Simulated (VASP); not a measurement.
Wanted: the native input for a VASP 6.6.1 run.

- Task: relaxation of cell and atoms
- Functional: PBE
- Potentials or basis: VASP PAW PBE potentials, release 64 (Sr_sv, Hf_pv, O)
- Cutoff: 600 eV
- k mesh: 4 × 4 × 4
- Occupations: gaussian, width 0.1 eV
- Spin: no spin polarisation
- Dipole correction: no
- Further INCAR settings: ALGO = Normal; EDIFF = 1e-06; IBRION = 2; EDIFFG = -0.025; NSW = 80; ISIF = 3

The structure of SrHf2O5 lies in POSCAR:

```
SrHf2O5
1.0
    0.0078138588     -0.0708220099      4.0743663288
   -4.1036493410      0.0186280622     -0.0078235639
    2.0822079704     -6.7469962889      0.1195694909
Sr Hf O
1 2 5
Direct
   -0.0111954006      1.0225960029      0.9965430238
    0.4974140372      0.6234775693      0.3152856195
    0.5237048931      0.3187309645      0.6719225387
   -0.0257408971      0.6576870290      0.2915382118
    0.4682371717      0.2036965455      0.3269164730
    0.5429176632      0.8023636173      0.6450307345
    0.0088077491      0.3767768010      0.7498510952
    0.4958547834      0.4946714704      1.0029123035
```

These files were run (other wordings do the same):

INCAR

```
PREC = Accurate
ENCUT = 600
EDIFF = 1E-6
ISMEAR = 0
SIGMA = 0.1
LREAL = False
LASPH = True
NELM = 60
ALGO = Normal
ISIF = 3
LWAVE = False
LCHARG = False
GGA = PE
IBRION = 2
NSW = 80
EDIFFG = -0.025
```

KPOINTS

```
Automatic mesh
0
Gamma
  4 4 4
```

Potentials or basis: VASP PAW PBE potentials, release 64 (Sr_sv, Hf_pv, O).

Launch:

```bash
$ cat potpaw_PBE.64/Sr_sv/POTCAR potpaw_PBE.64/Hf_pv/POTCAR potpaw_PBE.64/O/POTCAR > POTCAR
$ mpirun -np 1 vasp_std > vasp.out
```

Results of the run:

- Relaxed volume: 13.89 Å³/atom
- Relaxed cell: a = 4.073 Å, b = 4.113 Å, c = 6.946 Å, α = 107.21°, β = 90.02°, γ = 90.01°
- Space group after relaxing (to 0.05 Å): Amm2 (No. 38)
- Energy gained by relaxing: 217.3 meV/atom
- Ionic steps: 48
- Pressure after relaxing: 0.0 GPa
- Largest force after relaxing: 0.017 eV/Å
- Band gap on the k mesh: 3.67 eV, indirect (least direct gap 4.07 eV)

Caveat: spin-orbit coupling is left out, which moves the levels of the heavy elements.

It took 32 min on 1 thread of Intel(R) Xeon(R) 6975P-C (Granite Rapids) (shared host), peak memory 0.39 GiB.
